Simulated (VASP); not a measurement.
Cu2SiHgSe4, 16 atoms in the cell. Symmetry: Pmn2_1, No. 31, orthorhombic system. The conventional cell has a = 7.905 Å, b = 6.703 Å, c = 6.480 Å, α = 90.00°, β = 90.00°, γ = 90.00°. Si (site symmetry m) has 4 Se at 2.30 Å within 3.0 Å. Within 3.1 Å of Cu (site symmetry 1) lie 4 Se at 2.35 to 2.38 Å. Hg (site symmetry m) has 4 Se at 2.63 to 2.66 Å within 3.5 Å. Within 3.0 Å of Se (site symmetry m) lie 1 Si at 2.30 Å and 2 Cu at 2.36 Å and 1 Hg at 2.63 Å. Se (site symmetry 1) has 1 Si at 2.30 Å and 2 Cu at 2.36 to 2.38 Å and 1 Hg at 2.66 Å within 3.0 Å. Se (site symmetry m) has 1 Si at 2.30 Å and 2 Cu at 2.35 Å and 1 Hg at 2.63 Å within 3.0 Å. 

```yaml
Program: VASP 6.6.1
Task: relaxation of cell and atoms
Functional: LDA
Potentials_or_basis: VASP PAW LDA potentials, release 64 (Si, Cu, Hg, Se)
Cutoff: 600 eV
k_mesh: 6 × 6 × 6
Occupations: methfessel-paxton, width 0.1 eV
Spin: no spin polarisation
Further_INCAR_settings: ALGO = Normal; EDIFF = 1e-07; IBRION = 2; EDIFFG = -0.005; NSW = 90; ISIF = 3
```

Potentials or basis: VASP PAW LDA potentials, release 64 (Si, Cu, Hg, Se).

Launch:

```console
$ cat potpaw_LDA.64/Si/POTCAR potpaw_LDA.64/Cu/POTCAR potpaw_LDA.64/Hg/POTCAR potpaw_LDA.64/Se/POTCAR > POTCAR
$ mpirun -np 8 vasp_std > vasp.out
```

Hardware: 8 MPI ranks on Intel(R) Xeon(R) 6975P-C (Granite Rapids), on a shared host.

Problem. How long does it take, and how much memory?

Solution. Run time: 25 min on 8 MPI ranks on Intel(R) Xeon(R) 6975P-C (Granite Rapids), with other jobs on the host, peak memory 1.5 GiB a rank. Counts: scf iterations 100, k points 64, ion steps 16.
